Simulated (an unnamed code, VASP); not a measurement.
# Two plane-wave programs on Mg

INCAR

```
PREC = Accurate ; ENCUT = 520
EDIFF = 1E-7 ; ISMEAR = -1
SIGMA = 0.1 ; LREAL = False
LASPH = True ; NELM = 100
ALGO = Normal ; ISIF = 2
LWAVE = False ; LCHARG = True
GGA = CA ; LELF = True
LVHAR = True ; NBANDS = 7
```

The input KPOINTS:

```
Automatic mesh
0
Gamma
  14 14 14
```

POSCAR

```
Mg
1.0
    0.0000000000      2.3017254471      2.3017254471
    2.3017254471      0.0000000000      2.3017254471
    2.3017254471      2.3017254471      0.0000000000
Mg
1
Direct
    0.0000000000      0.0000000000      0.0000000000
```

Input for the unnamed code:

```yaml
crystal:
  lattice:
    - [0.0, 2.3017254471, 2.3017254471]
    - [2.3017254471, 0.0, 2.3017254471]
    - [2.3017254471, 2.3017254471, 0.0]
  atoms:
    - { symbol: Mg, position: [0.0, 0.0, 0.0] }
hamiltonian:
  xc: lda
  pseudopotentials:
    kind: paw
    paw:
      Mg: "pseudopotentials/Mg.paw"
basis:
  ecutwfc: 420
  fft_grid_basis: typed
kpoints:
  mp_grid: { grid: [14, 14, 14], shift: [0, 0, 0] }
magnetization:
  spin_polarized: false
scf:
  occupations: { method: fermi_dirac, width: 0.1 }
  lower_state_search: "off"
output:
  stress: true
  write_density: true
  write_potential: true
  elf: true
  volumetric_format: npy
```

Alike in both runs: task single point; functional LDA; k mesh 14 × 14 × 14; occupations fermi-dirac, width 0.1 eV; no spin polarisation.

|  | VASP | unnamed code |
| --- | --- | --- |
| version | VASP 6.6.1 | unnamed code |
| potentials or method | VASP PAW LDA potentials, release 64 (Mg), cutoff 520 eV | plane waves (420 eV) with PAW, scalar-relativistic |
| valence electrons in the cell | 2 | 10 |

VASP gave:

```
pressure (GPa) : -3.7
```

**Question.** Estimate the unnamed code's values.

**Answer.** Pressure (GPa): -3.4.

LDA's correlation is that of Perdew and Zunger in VASP and of Perdew and Wang (1992) in the unnamed code. VASP's potentials hold 2 valence electrons a cell and the unnamed code's 10, so a difference there can come from the potentials and not from the codes.

How long it took:

- unnamed code: 1.1 s of wall time on 2 threads of an Arm Neoverse V1.

Each time is that of a single run on a shared host, so it is rough. A time includes anything else that the run computed. The unnamed code was a development build.
